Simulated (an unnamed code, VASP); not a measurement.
**Two plane-wave programs on MgO**

Contents of POSCAR:

```
MgO
1.0
    0.0561362781      2.0952386711      2.0952386711
    2.0952386711      0.0561362781      2.0952386711
    2.0952386711      2.0952386711      0.0561362781
Mg O
1 1
Direct
    0.0000000000      0.0000000000      0.0000000000
    0.5000000000      0.5000000000      0.5000000000
```

Contents of INCAR.step1:

```
ALGO = Normal
EDIFF = 1E-5
ENCUT = 920
GGA = PE
GGA_COMPAT = False
ISMEAR = 0
LASPH = True
LCHARG = False
LREAL = False
LWAVE = True
NBANDS = 15
NELM = 120
PREC = Accurate
SIGMA = 0.01
```

File INCAR.step2:

```
ALGO = Normal
EDIFF = 1E-6
ENCUT = 920
GGA_COMPAT = False
ISIF = 2
ISMEAR = 0
ISTART = 1
LASPH = True
LCHARG = True
LELF = True
LMIXTAU = True
LREAL = False
LVHAR = True
LWAVE = False
METAGGA = R2SCAN
NBANDS = 15
NELM = 120
PREC = Accurate
SIGMA = 0.01
```

File KPOINTS:

```
k-points
0
Gamma
  10 10 10
```

Input for the unnamed code:

```yaml
crystal:
  lattice:
    - [0.0561362781, 2.0952386711, 2.0952386711]
    - [2.0952386711, 0.0561362781, 2.0952386711]
    - [2.0952386711, 2.0952386711, 0.0561362781]
  atoms:
    - { symbol: Mg, position: [0.0, 0.0, 0.0] }
    - { symbol: O, position: [0.5, 0.5, 0.5] }
kpoints:
  mp_grid: { grid: [10, 10, 10] }
  band_path:
    path:
      - [0.0, 0.0, 0.0]
      - [0.5, 0.0, 0.5]
      - [0.625, 0.25, 0.625]
      - [0.375, 0.375, 0.75]
      - [0.5, 0.5, 0.5]
      - [0.5, 0.25, 0.75]
    npoints: 1
hamiltonian:
  xc: r2scan
scf:
  occupations: { method: fixed }
  n_extra_bands: 4
output:
  forces: true
  stress: true
  eigenvalues: true
```

Change from the starting cell: epitaxial_111 strain -3.0%.

Alike in both runs: task single point; functional r2SCAN; k mesh 10 × 10 × 10; no spin polarisation.

|  | VASP | unnamed code |
| --- | --- | --- |
| version | VASP 6.6.1 | unnamed code |
| potentials or method | VASP PAW PBE potentials, release 64 (Mg_sv, O) | plane waves, PAW |
| plane-wave cutoff (eV) | 920 | 500 |
| occupations | gaussian, width 0.01 eV | fixed |
| valence electrons in the cell | 16 | 16 |

VASP gave:

* gap on the k mesh at the Fermi level (eV): 6.08
* pressure (GPa): 10.2
* traceless stress, the component that is largest in VASP (GPa): -4.67

Question: Estimate the unnamed code's values.

Answer: gap on the k mesh at the Fermi level (eV): 6.07; pressure (GPa): 9.5; traceless stress, the component that is largest in VASP (GPa): -4.73.

VASP's potentials were made for PBE, not for r2SCAN.

Run times:

- unnamed code: 1.9 s of wall time on 2 threads of an AMD EPYC 7R13 (Zen 3), started by `dft run input.yaml --threads 2 --pin off --max-ram 20275MiB --backend cpu --events-out ev --progress --plain --runs-dir out`.

Each run was timed once on a shared host, so it is rough. A run may also have computed things that aren't shown. The unnamed code was a development build.
